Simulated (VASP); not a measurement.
# ZrS in VASP: further runs

Runs on ZrS. Level: PBE. Tasks: single point.

Program: VASP 6.6.1. These are calculated values, not measurements. Logs are shortened: lines on timing, memory, paths and dates and some standing lists are left out, and cuts for length are marked.

**1. The cell of the first run**

The cell holds a disordered packing, 22 atoms: a = 7.700 Å, b = 7.621 Å, c = 7.263 Å, α = 88.89°, β = 94.72°, γ = 91.29°.

**2. Single point, PBE**

INCAR

```
SYSTEM = ZrS
PREC = Accurate ; ENCUT = 400
EDIFF = 1E-6 ; ISMEAR = -1
SIGMA = 0.1362 ; LREAL = .False.
LASPH = .True. ; NELM = 120
ALGO = Normal ; ISIF = 2
LWAVE = .False. ; LCHARG = .False.
GGA = PE ; NBANDS = 116
ISYM = 0 ; GGA_COMPAT = .False.
```

KPOINTS

```
Automatic mesh
0
Gamma
  1 1 1
  0.25 0.25 0.25
```

POSCAR

```
ZrS
1.0
    7.6930880000     -0.0850630000     -0.3074120000
   -0.0850630000      7.6197310000      0.0703990000
   -0.3074120000      0.0703990000      7.2556670000
Zr S
11 11
Direct
    0.8722313956      0.1699733903      0.7573986569
    0.2146443205      0.6819142961      0.3722039828
    0.5777265163      0.9248493258      0.6120693792
    0.1463544750      0.7933183520      0.8475818010
    0.7430864592      0.0227721168      0.1569732404
    0.0740041079      0.2717120199      0.3448416936
    0.5427604879      0.6651012528      0.0575178855
    0.1780612461      0.3683684706      0.9724679195
    0.7142649368      0.5234106982      0.5127032460
    0.9073338462      0.5198817677      1.0333572580
    0.3435734098      0.2169662735      0.6771650877
    1.0282376863      0.4682727550      0.6592075780
    0.3934801574      0.4192283637      0.2939138834
    0.4144518517      0.6358545194      0.6691732063
    0.8756205067      0.7292597987      0.3141438397
    0.4477609539      0.9584334659      0.8834599676
    0.5977721699      0.3027397610      0.9236885819
    0.7992461837      0.8399349312      0.8605384300
    1.0621862824      0.0516288359      0.0876278075
    0.7473181134      0.2075908527      0.4415498075
    0.4646257774      0.9099224225      0.2865576536
    0.1360903290     -0.0028812259      0.5392891702
```

Potentials or basis: VASP PAW PBE potentials, release 64 (Zr_sv, S).

The run is started by

```
cat potpaw_PBE.64/Zr_sv/POTCAR potpaw_PBE.64/S/POTCAR > POTCAR
mpirun -np 1 vasp_std > vasp.out
```

OUTCAR:

```text
SYSTEM = ZrS
   PREC = Accurate
   ENCUT = 400
   EDIFF = 1E-6
   ISMEAR = -1
   LREAL = .False.
   LASPH = .True.
   NELM = 120
   ISIF = 2
   GGA = PE
   ISYM = 0

 ion  position               nearest neighbor table
   1  0.872  0.170  0.757-  20 2.43  12 2.66  18 2.67  17 2.74  19 2.85  22 3.02   3 3.04   8 3.10
                             5 3.31  10 3.36   9 3.39   6 3.55   4 3.62  11 3.73
   2  0.215  0.682  0.372-  13 2.55  14 2.57  15 2.64  21 2.67  22 2.81  12 3.05   6 3.29  10 3.49
                             7 3.55   4 3.65   3 3.66   8 3.78   4 3.88
   3  0.578  0.925  0.612-  16 2.30  21 2.46  18 2.47  14 2.55  20 2.81  11 2.97   1 3.04   9 3.37
                             2 3.66   5 3.70   7 3.79
   4  0.146  0.793  0.848-  16 2.61  22 2.70  18 2.71  19 2.78  14 2.83  12 2.94  10 3.11   8 3.35
                             7 3.45   1 3.62   2 3.65  11 3.77   2 3.88
   5  0.743  0.023  0.157-  20 2.52  21 2.54  19 2.55  18 2.66  15 2.68  17 2.89  16 2.93   7 3.17
                             1 3.31   6 3.36   3 3.70
   6  0.074  0.272  0.345-  19 2.53  22 2.53  20 2.70  13 2.73  12 2.81   8 2.96  11 3.08  10 3.13
                             2 3.29   5 3.36   1 3.55   9 3.70
   7  0.543  0.665  0.058-  16 2.63  21 2.64  13 2.81  18 2.83  14 2.92  17 3.00  10 3.06  15 3.08
                             5 3.17   4 3.45   2 3.55   8 3.59   9 3.61   3 3.79
   8  0.178  0.368  0.972-  10 2.48  12 2.57  19 2.70  13 2.78  11 2.86   6 2.96   1 3.10  17 3.33
                             4 3.35   7 3.59   2 3.78
   9  0.714  0.523  0.513-  15 2.49  20 2.49  12 2.60  14 2.81  13 2.93   3 3.37   1 3.39   7 3.61
                             6 3.70  11 3.90  10 3.90
  10  0.907  0.520  0.033-   8 2.48  15 2.64  18 2.83  17 2.94  12 2.98   7 3.06   4 3.11   6 3.13
                             1 3.36   2 3.49   9 3.90
  11  0.344  0.217  0.677-  22 2.46  16 2.56  17 2.62   8 2.86   3 2.97   6 3.08  12 3.12  13 3.20
                            14 3.23   1 3.73   4 3.77   9 3.90
  12  0.028  0.468  0.659-   8 2.57   9 2.60   1 2.66   6 2.81   4 2.94  10 2.98   2 3.05  11 3.12

  13  0.393  0.419  0.294-   2 2.55   6 2.73   8 2.78   7 2.81   9 2.93  11 3.20
  14  0.414  0.636  0.669-   3 2.55   2 2.57   9 2.81   4 2.83   7 2.92  11 3.23
  15  0.876  0.729  0.314-   9 2.49   2 2.64  10 2.64   5 2.68   7 3.08
  16  0.448  0.958  0.883-   3 2.30  11 2.56   4 2.61   7 2.63   5 2.93
  17  0.598  0.303  0.924-  11 2.62   1 2.74   5 2.89  10 2.94   7 3.00   8 3.33
  18  0.799  0.840  0.861-   3 2.47   5 2.66   1 2.67   4 2.71   7 2.83  10 2.83
  19  0.062  0.052  0.088-   6 2.53   5 2.55   8 2.70   4 2.78   1 2.85
  20  0.747  0.208  0.442-   1 2.43   9 2.49   5 2.52   6 2.70   3 2.81
  21  0.465  0.910  0.287-   3 2.46   5 2.54   7 2.64   2 2.67
  22  0.136  0.997  0.539-  11 2.46   6 2.53   4 2.70   2 2.81   1 3.02

IMPORTANT INFORMATION: All symmetrisations will be switched off!
NOSYMM: (Re-)initialisation of all symmetry stuff for point group C_1.

----------------------------------------------------------------------------------------

                                     Primitive cell

  volume of cell :     424.5148

  direct lattice vectors                    reciprocal lattice vectors
     7.693088000 -0.085063000 -0.307412000     0.130222252  0.001402889  0.005503715
    -0.085063000  7.619731000  0.070399000     0.001402889  0.131265108 -0.001214177
    -0.307412000  0.070399000  7.255667000     0.005503715 -0.001214177  0.138068269

  length of vectors
     7.699697450  7.620530969  7.262517592     0.130346054  0.131278219  0.138183255

  position of ions in fractional coordinates (direct lattice)
     0.872231396  0.169973390  0.757398657
     0.214644320  0.681914296  0.372203983
     0.577726516  0.924849326  0.612069379
     0.146354475  0.793318352  0.847581801
     0.743086459  0.022772117  0.156973240
     0.074004108  0.271712020  0.344841694
[... 14 lines left out ...]
     0.464625777  0.909922423  0.286557654
     0.136090329  0.997118774  0.539289170

  ion indices of the primitive-cell ions
   primitive index   ion index
                 1           1
                 2           2
                 3           3
                 4           4
                 5           5
                 6           6
[... 14 lines left out ...]
                21          21
                22          22

----------------------------------------------------------------------------------------

 KPOINTS: Automatic mesh

Automatic generation of k-mesh.
 Grid dimensions read from file:
 generate k-points for:    1    1    1

 Generating k-lattice:

  Cartesian coordinates                     Fractional coordinates (reciprocal lattice)
     0.130222252  0.001402889  0.005503715     1.000000000 -0.000000000  0.000000000
     0.001402889  0.131265108 -0.001214177     0.000000000  1.000000000 -0.000000000
     0.005503715 -0.001214177  0.138068269     0.000000000  0.000000000  1.000000000

  Length of vectors
     0.130346054  0.131278219  0.138183255

  Shift w.r.t. Gamma in fractional coordinates (k-lattice)
     0.250000000  0.250000000  0.250000000

 Subroutine IBZKPT returns following result:
 ===========================================

 Found      1 irreducible k-points:

 Following reciprocal coordinates:
            Coordinates               Weight
  0.250000  0.250000  0.250000      2.000000
   k-points           NKPTS =      1   k-points in BZ     NKDIM =      1   number of bands    NBANDS=    116
   number of dos      NEDOS =    301   number of ions     NIONS =     22
   total plane-waves  NPLWV = 120000
   dimension x,y,z NGX =    50 NGY =   50 NGZ =   48
   dimension x,y,z NGXF=   100 NGYF=  100 NGZF=   96
   ions per type =              11  11
   NGX,Y,Z   is equivalent  to a cutoff of  10.80, 10.91, 10.99 a.u.
   NGXF,Y,Z  is equivalent  to a cutoff of  21.59, 21.82, 21.98 a.u.
 SYSTEM =  ZrS
   PREC   = accura    normal or accurate (medium, high low for compatibility)
   ISTART =      0    job   : 0-new  1-cont  2-samecut
   ICHARG =      2    charge: 1-file 2-atom 10-const
   ISPIN  =      1    spin polarized calculation?
   LNONCOLLINEAR =      F non collinear calculations
   LSORBIT =      F    spin-orbit coupling
   LASPH  =      T    aspherical Exc in radial PAW
   ENCUT  =  400.0 eV  29.40 Ry    5.42 a.u.  12.56 12.43 11.84*2*pi/ulx,y,z
   NELM   =    120;   NELMIN=  2; NELMDL= -5     # of ELM steps
   EDIFF  = 0.1E-05   stopping-criterion for ELM
   LREAL  =      F    real-space projection
   EDIFFG = 0.1E-04   stopping-criterion for IOM
   NSW    =      0    number of steps for IOM
   IBRION =     -1    ionic relax: 0-MD 1-quasi-New 2-CG
   NFREE  =      0    steps in history (QN), initial steepest desc. (CG)
   ISIF   =      2    stress and relaxation
   ISYM   =      0    0-nonsym 1-usesym 2-fastsym
   POTIM  = 0.5000    time-step for ionic-motion
   TEBEG  =    0.0;   TEEND  =   0.0 temperature during run
   PSTRESS=    0.0 pullay stress
   NELECT =     198.0000    total number of electrons
   NUPDOWN=      -1.0000    fix difference up-down
   EMIN   =  10.00;   EMAX   =-10.00  energy-range for DOS
   EFERMI =   0.00;   METHOD = LEGACY
   ISMEAR =    -1;   SIGMA  =   0.14  broadening in eV -4-tet -1-fermi 0-gaus
   EFERMI_NEDOS =   21; number of points for ismear=-14 and -15
   IALGO  =     38    algorithm
   IMIX   =      4    mixing-type and parameters
     AMIX     =   0.40;   BMIX     =  1.00
     AMIX_MAG =   1.60;   BMIX_MAG =  1.00
  volume/ion in A,a.u.               =      19.30       130.22
  Fermi-wavevector in a.u.,A,eV,Ry     =   1.269596  2.399189 21.930884  1.611874
  Thomas-Fermi vector in A             =   2.402629
   LORBIT       =      0    0 simple, 1 ext, 2 COOP (PROOUT), +10 PAW based schemes
   GGA     = PE    functional components
   LHFCALC =     F    Hartree Fock is set to
   AEXX    =    0.0000 exact exchange contribution
   IVDW    =     0    specifies the selected vdW correction
   LEPSILON=     F    determine dielectric tensor
   LRPA    =     F    only Hartree local field effects (RPA)
 non-spin polarized calculation
  energy-cutoff  :      400.00
  volume of cell :      424.51
 maximum number of plane-waves:      7685
 NGX is ok and might be reduce to    50
   NGX = 25   NGY = 25   NGZ = 23

 number of electron     198.0000003 magnetization

 Free energy of the ion-electron system (eV)
  ---------------------------------------------------
  ext. energy  EPLUGINS =         0.00000000
  ---------------------------------------------------
  free energy    TOTEN  =      -161.64378820 eV

  energy without entropy =     -160.75199995  energy(sigma->0) =     -161.19789407

 E-fermi :   9.1344     XC(G=0): -10.9352

 val. band max:        8.9203125504   @ k =   0.2500   0.2500   0.2500
 cond. band min:       9.1366965240   @ k =   0.2500   0.2500   0.2500
 fundamental gap:      0.2163839737
 Fermi energy:         9.1344067440

 k-point     1 :       0.2500    0.2500    0.2500
  band No.  band energies     occupation
      1     -40.7128      2.00000
      2     -40.6208      2.00000
      3     -40.5752      2.00000
      4     -40.4939      2.00000
      5     -40.4062      2.00000
      6     -40.0335      2.00000
[... 103 lines left out ...]
    110      10.4110      0.00017
    111      10.4510      0.00013
 [bands above 111 left out]

------------------------ aborting loop because EDIFF is reached ----------------------------------------

  FORCE on cell =-STRESS in cart. coord.  units (eV):
  Direction    XX          YY          ZZ          XY          YZ          ZX
  --------------------------------------------------------------------------------------
  -------------------------------------------------------------------------------------
  Total        4.9233897      3.7542537     10.8096189     -2.5979047      4.6964597      3.8584870
  in kB       18.5815502     14.1690703     40.7969895     -9.8048499     17.7250855     14.5624612
  external PRESSURE =      24.5158700 kB  Pullay stress =       0.0000000 kB

 VOLUME and BASIS-vectors are now :
 -----------------------------------------------------------------------------
  energy-cutoff  :      400.00
  volume of cell :      424.51
      direct lattice vectors                 reciprocal lattice vectors
     7.693088000 -0.085063000 -0.307412000     0.130222252  0.001402889  0.005503715
    -0.085063000  7.619731000  0.070399000     0.001402889  0.131265108 -0.001214177
    -0.307412000  0.070399000  7.255667000     0.005503715 -0.001214177  0.138068269

 POSITION                                       TOTAL-FORCE (eV/Angst)
 -----------------------------------------------------------------------------------
      6.46286      1.27428      5.23926         1.942976     -0.273023      1.584145
      1.47885      5.20395      2.68261        -0.347752      0.334536     -0.255374
      4.17767      7.04105      4.32848         1.063279     -0.582570     -2.709332
      0.79788      6.09209      6.16063         0.333122      0.720163     -0.413108
      5.66644      0.12136      0.91211        -0.551149      0.779287     -0.917188
      0.44020      2.08835      2.49844        -0.614113      0.702285      0.908439
[... 14 lines left out ...]
      3.40892      6.91402      2.00039        -0.982869     -0.773617     -0.411788
      0.79635      7.62417      3.94126        -0.703016     -0.665317      0.608077
 -----------------------------------------------------------------------------------
    total drift:                                0.000660      0.000050     -0.000118

  FREE ENERGIE OF THE ION-ELECTRON SYSTEM (eV)
  ---------------------------------------------------
  free  energy   TOTEN  =      -161.6437881970 eV

  energy  without entropy=     -160.7519999526  energy(sigma->0) =     -161.19789407
```

It took 3.1 min on 1 thread of Intel Xeon (Emerald Rapids), shared host; peak memory 0.33 GiB.

Results:

```yaml
Free_energy: -161.6438 eV
Pressure: 2.5 GPa
Largest_force: 3.484 eV/Å
```

Forces on the atoms (eV/Å):
```
Zr   1.943 -0.273  1.584
Zr  -0.348  0.335 -0.255
Zr   1.063 -0.583 -2.709
Zr   0.333  0.720 -0.413
Zr  -0.551  0.779 -0.917
Zr  -0.614  0.702  0.908
Zr  -0.455 -0.678 -0.517
Zr   2.707 -0.300  0.606
Zr  -0.667 -0.460 -0.157
Zr  -3.086  0.460 -0.241
Zr   1.065  1.264  0.148
S    0.325  0.567  0.110
S   -0.109 -0.258 -0.137
S   -0.036 -1.162  0.518
S   -0.553  0.208 -0.383
S   -2.166  0.129  2.726
S    1.709  1.521  0.266
S    1.146 -1.438  0.395
S    0.311  0.328 -0.926
S   -0.332 -0.424 -0.800
S   -0.983 -0.774 -0.412
S   -0.703 -0.665  0.608
```

Stress tensor (GPa, compression positive):
```
 1.86 -0.98  1.46
-0.98  1.42  1.77
 1.46  1.77  4.08
```

Levels at points of the mesh, in eV from the Fermi level:
| k point | band 96 | band 97 | band 98 | band 99 | band 100 | band 101 |
| --- | --- | --- | --- | --- | --- | --- |
| (0.25, 0.25, 0.25) | -0.50 | -0.41 | -0.21 | 0.00 | 0.02 | 0.24 |

Caveat: the k points lie up to 0.87 Å⁻¹ apart, too coarse for converged energies, forces and pressures; the atoms stand as in a frame of molecular dynamics.

[end of part 1 of 2]
